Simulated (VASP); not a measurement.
# RbVS3 (Pm-3m) in VASP: single point with PBE+D4

Aim: the single point of RbVS3 with PBE+D4.

Program: VASP 6.6.1. These are calculated values, not measurements. Logs are shortened: lines on timing, memory, paths and dates and some standing lists are left out, and cuts for length are marked.

## Step 1: The cell of the first run

The structure is cubic, space group Pm-3m (No. 221). Conventional cell: a = 4.721 Å, b = 4.721 Å, c = 4.721 Å, α = 90.00°, β = 90.00°, γ = 90.00°. Within 4.4 Å of Rb (site symmetry m-3m) lie 12 S at 3.34 Å and 8 V at 4.09 Å. V (site symmetry m-3m) has 6 S at 2.36 Å within 3.1 Å. S (site symmetry 4/mmm) has 2 V at 2.36 Å within 3.1 Å.

## Step 2: Single point, PBE+D4

INCAR reads:

```
SYSTEM = RbVS3
ALGO     = Normal         ! electronic algorithm
EDIFF    = 1E-6           ! SCF threshold, eV
ENCUT    = 500            ! plane-wave cutoff, eV
GGA      = PE             ! functional
GGA_COMPAT= .FALSE.      
ISIF     = 2              ! what is computed and relaxed
ISMEAR   = 0              ! smearing method
IVDW     = 13             ! dispersion correction
LASPH    = .TRUE.         ! aspherical terms in the spheres
LCHARG   = .TRUE.         ! write CHGCAR
LELF     = .TRUE.         ! ELF
LREAL    = .FALSE.        ! projectors in reciprocal space
LVHAR    = .TRUE.       
LWAVE    = .FALSE.        ! write WAVECAR
NBANDS   = 28             ! bands
NELM     = 120            ! most SCF steps
PREC     = Accurate       ! precision mode
SIGMA    = 0.1            ! smearing width, eV
```

KPOINTS reads:

```
k-points
0
G
  8 8 8
  0 0 0
```

POSCAR reads:

```
RbVS3
1.0
    4.7212264899      0.0000000000      0.0000000000
    0.0000000000      4.7212264899      0.0000000000
    0.0000000000      0.0000000000      4.7212264899
Rb V S
1 1 3
Direct
    0.0000000000      0.0000000000      0.0000000000
    0.5000000000      0.5000000000      0.5000000000
    0.5000000000      0.5000000000      0.0000000000
    0.0000000000      0.5000000000      0.5000000000
    0.5000000000      0.0000000000      0.5000000000
```

Potentials or basis: VASP PAW PBE potentials, release 64 (Rb_sv, V_sv, S).

Launch:

```console
> cat potpaw_PBE.64/Rb_sv/POTCAR potpaw_PBE.64/V_sv/POTCAR potpaw_PBE.64/S/POTCAR > POTCAR
> mpirun -np 1 vasp_std > vasp.out
```

OUTCAR:

```text
SYSTEM = RbVS3
   EDIFF = 1E-6
   ENCUT = 500
   GGA = PE
   ISIF = 2
   ISMEAR = 0
   IVDW = 13
   LASPH = .TRUE.
   LREAL = .FALSE.
   NELM = 120
   PREC = Accurate

 ion  position               nearest neighbor table
   1  0.000  0.000  0.000-   3 3.34   4 3.34   5 3.34   4 3.34   5 3.34   3 3.34   4 3.34   4 3.34
                             3 3.34   5 3.34   5 3.34   3 3.34   2 4.09   2 4.09   2 4.09   2 4.09
   2  0.500  0.500  0.500-   3 2.36   4 2.36   5 2.36   3 2.36   5 2.36   4 2.36   1 4.09   1 4.09
                             1 4.09   1 4.09   1 4.09   1 4.09   1 4.09   1 4.09
   3  0.500  0.500  0.000-   2 2.36   2 2.36   1 3.34   1 3.34   1 3.34   1 3.34
   4  0.000  0.500  0.500-   2 2.36   2 2.36   1 3.34   1 3.34   1 3.34   1 3.34
   5  0.500  0.000  0.500-   2 2.36   2 2.36   1 3.34   1 3.34   1 3.34   1 3.34

  LATTYP: Found a simple cubic cell.
 ALAT       =     4.7212264899

  Lattice vectors:

 A1 = (   4.7212264899,   0.0000000000,   0.0000000000)
 A2 = (   0.0000000000,   4.7212264899,   0.0000000000)
 A3 = (   0.0000000000,   0.0000000000,   4.7212264899)

Analysis of symmetry for initial positions (statically):
=====================================================================
 Subroutine PRICEL returns:
 Original cell was already a primitive cell.

 Routine SETGRP: Setting up the symmetry group for a
 simple cubic supercell.

 Subroutine GETGRP returns: Found 48 space group operations
 (whereof 48 operations were pure point group operations)
 out of a pool of 48 trial point group operations.

The static configuration has the point symmetry O_h .

Analysis of symmetry for dynamics (positions and initial velocities):
=====================================================================
 Subroutine PRICEL returns:
 Original cell was already a primitive cell.

 Routine SETGRP: Setting up the symmetry group for a
 simple cubic supercell.

 Subroutine GETGRP returns: Found 48 space group operations
 (whereof 48 operations were pure point group operations)
 out of a pool of 48 trial point group operations.

The dynamic configuration has the point symmetry O_h .

 Subroutine INISYM returns: Found 48 space group operations
 (whereof 48 operations are pure point group operations),
 and found     1 'primitive' translations

----------------------------------------------------------------------------------------

                                     Primitive cell

  volume of cell :     105.2360

  direct lattice vectors                    reciprocal lattice vectors
     4.721226490  0.000000000  0.000000000     0.211809368  0.000000000  0.000000000
     0.000000000  4.721226490  0.000000000     0.000000000  0.211809368  0.000000000
     0.000000000  0.000000000  4.721226490     0.000000000  0.000000000  0.211809368

  length of vectors
     4.721226490  4.721226490  4.721226490     0.211809368  0.211809368  0.211809368

  position of ions in fractional coordinates (direct lattice)
     0.000000000  0.000000000  0.000000000
     0.500000000  0.500000000  0.500000000
     0.500000000  0.500000000  0.000000000
     0.000000000  0.500000000  0.500000000
     0.500000000  0.000000000  0.500000000

  ion indices of the primitive-cell ions
   primitive index   ion index
                 1           1
                 2           2
                 3           3
                 4           4
                 5           5

----------------------------------------------------------------------------------------

 KPOINTS: k-points

Automatic generation of k-mesh.
 Grid dimensions read from file:
 generate k-points for:    8    8    8

 Generating k-lattice:

  Cartesian coordinates                     Fractional coordinates (reciprocal lattice)
     0.026476171  0.000000000  0.000000000     0.125000000  0.000000000  0.000000000
     0.000000000  0.026476171  0.000000000     0.000000000  0.125000000  0.000000000
     0.000000000  0.000000000  0.026476171     0.000000000  0.000000000  0.125000000

  Length of vectors
     0.026476171  0.026476171  0.026476171

  Shift w.r.t. Gamma in fractional coordinates (k-lattice)
     0.000000000  0.000000000  0.000000000

 Subroutine IBZKPT returns following result:
 ===========================================

 Found     35 irreducible k-points:

 Following reciprocal coordinates:
            Coordinates               Weight
  0.000000  0.000000  0.000000      1.000000
  0.125000  0.000000  0.000000      6.000000
  0.250000  0.000000  0.000000      6.000000
  0.375000  0.000000  0.000000      6.000000
  0.500000  0.000000  0.000000      3.000000
  0.125000  0.125000  0.000000     12.000000
[... 16 lines left out ...]
  0.375000  0.375000  0.125000     24.000000
  0.500000  0.375000  0.125000     24.000000
 [... further k-points ...]
   k-points           NKPTS =     35   k-points in BZ     NKDIM =     35   number of bands    NBANDS=     28
   number of dos      NEDOS =    301   number of ions     NIONS =      5
   total plane-waves  NPLWV =  46656
   dimension x,y,z NGX =    36 NGY =   36 NGZ =   36
   dimension x,y,z NGXF=    72 NGYF=   72 NGZF=   72
   ions per type =               1   1   3
   NGX,Y,Z   is equivalent  to a cutoff of  12.68, 12.68, 12.68 a.u.
   NGXF,Y,Z  is equivalent  to a cutoff of  25.35, 25.35, 25.35 a.u.
 SYSTEM =  RbVS3
   PREC   = accura    normal or accurate (medium, high low for compatibility)
   ISTART =      0    job   : 0-new  1-cont  2-samecut
   ICHARG =      2    charge: 1-file 2-atom 10-const
   ISPIN  =      1    spin polarized calculation?
   LNONCOLLINEAR =      F non collinear calculations
   LSORBIT =      F    spin-orbit coupling
   LASPH  =      T    aspherical Exc in radial PAW
   ENCUT  =  500.0 eV  36.75 Ry    6.06 a.u.   8.61  8.61  8.61*2*pi/ulx,y,z
   NELM   =    120;   NELMIN=  2; NELMDL= -5     # of ELM steps
   EDIFF  = 0.1E-05   stopping-criterion for ELM
   LREAL  =      F    real-space projection
   EDIFFG = 0.1E-04   stopping-criterion for IOM
   NSW    =      0    number of steps for IOM
   IBRION =     -1    ionic relax: 0-MD 1-quasi-New 2-CG
   NFREE  =      0    steps in history (QN), initial steepest desc. (CG)
   ISIF   =      2    stress and relaxation
   ISYM   =      2    0-nonsym 1-usesym 2-fastsym
   POTIM  = 0.5000    time-step for ionic-motion
   TEBEG  =    0.0;   TEEND  =   0.0 temperature during run
   PSTRESS=    0.0 pullay stress
   NELECT =      40.0000    total number of electrons
   NUPDOWN=      -1.0000    fix difference up-down
   EMIN   =  10.00;   EMAX   =-10.00  energy-range for DOS
   EFERMI =   0.00;   METHOD = LEGACY
   ISMEAR =     0;   SIGMA  =   0.10  broadening in eV -4-tet -1-fermi 0-gaus
   EFERMI_NEDOS =   21; number of points for ismear=-14 and -15
   IALGO  =     38    algorithm
   IMIX   =      4    mixing-type and parameters
     AMIX     =   0.40;   BMIX     =  1.00
     AMIX_MAG =   1.60;   BMIX_MAG =  1.00
  volume/ion in A,a.u.               =      21.05       142.03
  Fermi-wavevector in a.u.,A,eV,Ry     =   1.185878  2.240984 19.133962  1.406307
  Thomas-Fermi vector in A             =   2.322062
   LORBIT       =      0    0 simple, 1 ext, 2 COOP (PROOUT), +10 PAW based schemes
   GGA     = PE    functional components
   LHFCALC =     F    Hartree Fock is set to
   AEXX    =    0.0000 exact exchange contribution
   IVDW    =    13    specifies the selected vdW correction
   LEPSILON=     F    determine dielectric tensor
   LRPA    =     F    only Hartree local field effects (RPA)
 non-spin polarized calculation
 Gauss-broadening in eV      SIGMA  =   0.10
  energy-cutoff  :      500.00
  volume of cell :      105.24
 maximum number of plane-waves:      2721
 NGX is ok and might be reduce to    36

 number of electron      40.0000025 magnetization

 Free energy of the ion-electron system (eV)
  ---------------------------------------------------
  ext. energy  EPLUGINS =         0.00000000
  ---------------------------------------------------
  free energy    TOTEN  =       -25.73776978 eV

  energy without entropy =      -25.70897486  energy(sigma->0) =      -25.72337232

 E-fermi :   3.9629     XC(G=0):  -9.7927

 val. band max:        3.9557279136   @ k =   0.1250   0.1250   0.1250
 cond. band min:       3.9686899217   @ k =   0.1250   0.1250   0.1250
 fundamental gap:      0.0129620080
 Fermi energy:         3.9629129675

 k-point     1 :       0.0000    0.0000    0.0000
  band No.  band energies     occupation
      1     -61.2804      2.00000
      2     -35.0943      2.00000
      3     -35.0943      2.00000
      4     -35.0943      2.00000
      5     -21.5366      2.00000
      6      -9.3874      2.00000
[... 20 lines left out ...]
     27       8.9200      0.00000
     28       8.9200      0.00000

 k-point     2 :       0.1250    0.0000    0.0000
  band No.  band energies     occupation
      1     -61.2804      2.00000
      2     -35.0947      2.00000
      3     -35.0943      2.00000
      4     -35.0943      2.00000
      5     -21.5356      2.00000
      6      -9.3497      2.00000
[... 20 lines left out ...]
     27       9.1128      0.00000
     28       9.2165      0.00000

 k-point     3 :       0.2500    0.0000    0.0000
  band No.  band energies     occupation
      1     -61.2803      2.00000
      2     -35.0956      2.00000
      3     -35.0943      2.00000
      4     -35.0943      2.00000
      5     -21.5333      2.00000
      6      -9.2543      2.00000
[... 20 lines left out ...]
     27       9.6520      0.00000
     28       9.9849      0.00000

 k-point     4 :       0.3750    0.0000    0.0000
  band No.  band energies     occupation
      1     -61.2803      2.00000
      2     -35.0965      2.00000
      3     -35.0943      2.00000
      4     -35.0943      2.00000
      5     -21.5310      2.00000
      6      -9.1515      2.00000
[... 578 lines left out ...]
     27      11.3732      0.00000
     28      11.5261      0.00000

 k-point    23 :       0.3750    0.3750    0.1250
  band No.  band energies     occupation
      1     -61.2803      2.00000
      2     -35.0964      2.00000
      3     -35.0964      2.00000
      4     -35.0946      2.00000
      5     -21.5254      2.00000
      6      -8.6617      2.00000
[... 20 lines left out ...]
     27      11.2978      0.00000
     28      11.8079      0.00000

 k-point    24 :       0.5000    0.3750    0.1250
  band No.  band energies     occupation
      1     -61.2803      2.00000
      2     -35.0968      2.00000
      3     -35.0964      2.00000
      4     -35.0946      2.00000
      5     -21.5245      2.00000
      6      -8.5341      2.00000
[... 20 lines left out ...]
     27      11.4796      0.00000
     28      11.6512      0.00000

 [... further k-points ...]

------------------------ aborting loop because EDIFF is reached ----------------------------------------

  DFT-D4 for vdW energy calculation

  Edisp (eV):   -1.31044

  FORCE on cell =-STRESS in cart. coord.  units (eV):
  Direction    XX          YY          ZZ          XY          YZ          ZX
  --------------------------------------------------------------------------------------
  -------------------------------------------------------------------------------------
  Total      -1.25447    -1.25447    -1.25447     0.00000    -0.00000     0.00000
  in kB     -19.09878   -19.09878   -19.09878     0.00000    -0.00000     0.00000
  external pressure =      -19.10 kB  Pullay stress =        0.00 kB

 VOLUME and BASIS-vectors are now :
 -----------------------------------------------------------------------------
  energy-cutoff  :      500.00
  volume of cell :      105.24
      direct lattice vectors                 reciprocal lattice vectors
     4.721226490  0.000000000  0.000000000     0.211809368  0.000000000  0.000000000
     0.000000000  4.721226490  0.000000000     0.000000000  0.211809368  0.000000000
     0.000000000  0.000000000  4.721226490     0.000000000  0.000000000  0.211809368

 POSITION                                       TOTAL-FORCE (eV/Angst)
 -----------------------------------------------------------------------------------
      0.00000      0.00000      0.00000         0.000000      0.000000      0.000000
      2.36061      2.36061      2.36061         0.000000      0.000000      0.000000
      2.36061      2.36061      0.00000         0.000000      0.000000      0.000000
      0.00000      2.36061      2.36061         0.000000      0.000000      0.000000
      2.36061      0.00000      2.36061         0.000000      0.000000      0.000000
 -----------------------------------------------------------------------------------
    total drift:                                0.000000      0.000000      0.000000

  FREE ENERGIE OF THE ION-ELECTRON SYSTEM (eV)
  ---------------------------------------------------
  free  energy   TOTEN  =       -27.0482066870 eV

  energy  without entropy=      -27.0194117668  energy(sigma->0) =      -27.03380923
```

Wall time 89 s (1 thread of Intel Xeon (Emerald Rapids), shared host); peak memory 0.26 GiB.

What came out:

```yaml
Free_energy: -27.0482 eV
Pressure: -1.9 GPa
Band_gap_on_the_k_mesh: zero (bands 20 and 21 overlap by 0.97 eV)
Dispersion_energy_per_atom: -0.262 eV
```

Caveat: the run has no spin polarisation. With open d or f shells a metallic result of PBE can be an artefact of self-interaction; +U or a hybrid may open a gap.
